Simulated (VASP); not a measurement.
Crystal: SnH.

```
CELL_PARAMETERS angstrom
0.00000 2.73995 2.73995
2.73995 0.00000 2.73995
2.73995 2.73995 0.00000
ATOMIC_POSITIONS crystal
Sn 0.75000 0.75000 0.75000
H 0.00000 0.00000 0.00000
```

The cell was generated, and may not be a known phase.

```yaml
Program: VASP 6.6.1
Task: relaxation of cell and atoms
Functional: PBE
Potentials_or_basis: VASP PAW PBE potentials, release 64 (Sn_d, H)
Cutoff: 600 eV
k_mesh: 6 × 6 × 6
Occupations: gaussian, width 0.1 eV
Spin: no spin polarisation
```

At the start: pressure -5.5 GPa; volume 20.57 Å³/atom.

Question: Where does the relaxation end?

Answer: Over 4 steps the energy falls by 76.4 meV/atom and the volume is 16.90 Å³/atom (-17.8 %); space group F-43m (No. 216, to 0.1 Å) before and after.

Step by step:
```
step  energy change (eV)  largest force (eV/Å)  pressure (GPa)  volume (Å³)
   1              0.0000                0.0000           -5.52        41.14
   2             -0.1168                0.0000           -3.33        37.06
   3             -0.1519                0.0000           -0.64        34.36
   4             -0.1528                0.0000            0.12        33.80
```

Final structure:
```cif
data_structure
_symmetry_space_group_name_H-M 'P 1'
_symmetry_Int_Tables_number 1
_cell_length_a 3.6291
_cell_length_b 3.6291
_cell_length_c 3.6291
_cell_angle_alpha 60.000
_cell_angle_beta 60.000
_cell_angle_gamma 60.000
_cell_volume 33.80
loop_
_atom_site_label
_atom_site_type_symbol
_atom_site_fract_x
_atom_site_fract_y
_atom_site_fract_z
_atom_site_occupancy
Sn1 Sn 0.75000 0.75000 0.75000 1
H1 H 0.00000 0.00000 0.00000 1
```

Caveat: the volume moved by over 15 % at a fixed basis, so the end points are rough; an odd number of electrons without spin polarisation forces a metal; a magnetic or distorted state may lie lower.

Time and hardware: the PBE cell relaxation behind this (2 atoms in its input) took 22 s of wall time on one MPI rank of Intel Xeon (Emerald Rapids). The command was `mpirun -np 1 vasp_std > vasp.out`. The host was shared with other jobs.
